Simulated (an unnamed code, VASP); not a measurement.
**GaB: VASP beside the unnamed code**

```
Ga B
1.0
     2.71824    0.00000    0.00000
     0.00000    2.71824    0.00000
     0.00000    0.00000    3.23621
Ga B
1 1
Cartesian
  1.3591 1.3591 1.6181
  0.0000 0.0000 0.0000
```

Alike in both runs: task single point; functional PBE-based screened hybrid with a share of 0.25 of exact exchange and HFSCREEN = 0.2; k mesh 5 × 5 × 4; occupations fermi-dirac, width 0.05 eV; no spin polarisation.

```csv
,VASP,unnamed code
version,VASP 6.6.1,unnamed code
potentials or method,"VASP PAW PBE potentials, release 64 (Ga_d, B)",unnamed-code PAW
plane-wave cutoff (eV),520,420
valence electrons in the cell,16,16
```

VASP gave:

| Property | Result |
| --- | --- |
| gap on the k mesh at the Fermi level (eV) | none |
| pressure (GPa) | -3.9 |
| traceless stress, the component that is largest in VASP (GPa) | -1.95 |

Which values does the unnamed code return?

gap on the k mesh at the Fermi level (eV): none; pressure (GPa): -4.2; traceless stress, the component that is largest in VASP (GPa): -1.91.

VASP's potentials were made for PBE, not for PBE-based screened hybrid. A gap of «none» marks a metal or a gap that the smearing closes.

The k mesh is coarse, so the values compare programs but aren't converged.

Cost of the runs:

- unnamed code: 6.5 s of wall time on 2 threads of an Arm Neoverse V2, started by `dft run input.yaml --threads 2 --pin off --max-ram 5632MiB --backend cpu --events-out ev --progress --plain --runs-dir out`.

Each run was timed once on a host shared with other jobs, which can slow it. A run may also have computed things that aren't shown. The unnamed code was a development build. These times show the scale of the cost.
